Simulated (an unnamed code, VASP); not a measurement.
# Two plane-wave programs on SnTe

```
CELL_PARAMETERS angstrom
4.51264 0.00000 0.00000
-2.25632 3.90806 0.00000
0.00000 0.00000 7.50906
ATOMIC_POSITIONS crystal
Sn 0.00000 0.00000 0.84197
Sn 0.00000 0.00000 0.15803
Te 0.33333 0.66667 0.66718
Te 0.66667 0.33333 0.33282
```

Change from the starting cell: species swapped into the SnP type (P-3m1, No. 164).

Alike in both runs: task relaxation of cell and atoms; functional PBE; k mesh 6 × 6 × 2; occupations gaussian, width 0.1 eV; no spin polarisation.

|  | VASP | unnamed code |
| --- | --- | --- |
| version | VASP 6.6.1 | unnamed code |
| potentials or method | VASP PAW PBE potentials, release 64 (Sn_d, Te), cutoff 600 eV | scalar-relativistic, plane waves, PAW |
| valence electrons in the cell | 40 | 60 |

```csv
,VASP,unnamed code,unnamed code less VASP
"gap on the k mesh at the Fermi level, each at its own relaxed structure (eV)",0.35,0.42,+0.068
relaxed volume (Å³/atom),42.59,42.31,-0.276
relaxed cell length with the largest relative difference (Å),10.876,10.851,-0.0255
```

VASP's potentials hold 40 valence electrons a cell and the unnamed code's 60, so a difference there can come from the potentials and not from the codes.

Spin-orbit coupling is off throughout. Noted on VASP's run: the volume moved by over 15 %.

Cost of the runs:

- unnamed code: 100 s of wall time on 1 thread of an Arm Neoverse V1, started by `dft run input.yaml --threads 1 --pin off --max-ram 2560MiB --backend cpu --events-out ev --progress --plain --runs-dir out`.

Each time is that of a single run on a shared host, so it is rough. The unnamed code's time covers its whole relaxation, of 18 steps. The unnamed code was a development build. These times show the scale of the cost.
